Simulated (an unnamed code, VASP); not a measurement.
# Two plane-wave programs on Mg2Ti2O3

```xyz
7
Lattice="1.4714 0.8495 10.0295 -1.4714 0.8495 10.0295 0.0000 -1.6990 10.0295" Properties=species:S:1:pos:R:3 pbc="T T T"
Mg    0.0000    0.0000   18.8213
Mg    0.0000    0.0000   11.2672
Ti    0.0000    0.0000   26.2089
Ti    0.0000    0.0000    3.8796
O     0.0000    0.0000    7.5794
O     0.0000    0.0000   22.5091
O     0.0000    0.0000    0.0000
```

Alike in both runs: functional PBE; k mesh 12 × 12 × 12; occupations gaussian, width 0.1 eV; no spin polarisation.

The unnamed code relaxed the structure, and its values are those at the end. VASP's run is a single point on that final structure, the one shown.

|  | VASP | unnamed code |
| --- | --- | --- |
| version | VASP 6.6.1 | unnamed code |
| potentials or method | VASP PAW PBE potentials, release 64 (Mg, Ti_sv, O) | scalar-relativistic, plane waves, PAW |
| plane-wave cutoff (eV) | 520 | 420 |
| valence electrons in the cell | 46 | 62 |

VASP gave:

* gap on the k mesh at the Fermi level (eV): none
* pressure (GPa): -0.3
* rms of the force components (eV/Å): 0.015

Question: Which values does the unnamed code return?

Answer: gap on the k mesh at the Fermi level (eV): none; pressure (GPa): 0.0; rms of the force components (eV/Å): 0.001.

A gap of «none» marks a metal or a gap that the smearing closes. VASP's potentials hold 46 valence electrons a cell and the unnamed code's 62, so a difference there can come from the potentials and not from the codes.

Time and hardware:

- unnamed code: 74 s of wall time on 1 thread of an Intel Xeon 6975P-C (Granite Rapids), started by `dft run input.yaml --threads 1 --pin off --max-ram 2560MiB --backend cpu --events-out ev --progress --plain --runs-dir out`.

Each run was timed once on a host shared with other jobs, which can slow it. The unnamed code's time covers its whole relaxation, of 5 steps. The unnamed code was a development build.
